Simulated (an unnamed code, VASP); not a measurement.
## Be3BiSb: VASP beside the unnamed code

```
Bi Sb Be
1.0
     5.30000    0.00000    0.00000
     0.00000    5.30000    0.00000
     0.00000    0.00000    5.30000
Bi Sb Be
1 1 3
Cartesian
  0.0000 0.0000 0.0000
  2.6500 2.6500 2.6500
  2.6500 2.6500 0.0000
  2.6500 0.0000 2.6500
  0.0000 2.6500 2.6500
```

Alike in both runs: task single point; functional PBEsol; k mesh 4 × 4 × 4; occupations gaussian, width 0.05 eV; no spin polarisation.

|  | VASP | unnamed code |
| --- | --- | --- |
| version | VASP 6.6.1 | unnamed code |
| potentials or method | VASP PAW PBE potentials, release 64 (Bi_d, Sb, Be) | scalar-relativistic, plane waves, PAW |
| plane-wave cutoff (eV) | 600 | 420 |
| valence electrons in the cell | 26 | 36 |

The unnamed code gave:

* gap on the k mesh at the Fermi level (eV): none
* pressure (GPa): -9.5

Problem. What did VASP give for the same quantities?

Solution. gap on the k mesh at the Fermi level (eV): none; pressure (GPa): -9.4.

VASP's potentials were made for PBE, not for PBEsol. A gap of «none» marks a metal or a gap that the smearing closes. VASP's potentials hold 26 valence electrons a cell and the unnamed code's 36, so a difference there can come from the potentials and not from the codes.

Neither program's run includes spin-orbit coupling.

How long it took:

|  | VASP | unnamed code |
| --- | --- | --- |
| wall time | not given | 5.5 s |
| run on | 1 core | 1 thread |
| processor | Intel Xeon 8259CL | Arm Neoverse N1 |
| launch command | `mpirun -np 1 vasp_std > vasp.out` | `dft run input.yaml --threads 1 --pin off --max-ram 1228MiB --backend cpu --events-out ev --progress --plain --runs-dir out` |

Each time is that of a single run on a shared host, so it is rough. A time includes anything else that the run computed. The unnamed code was a development build. These times show the scale of the cost.
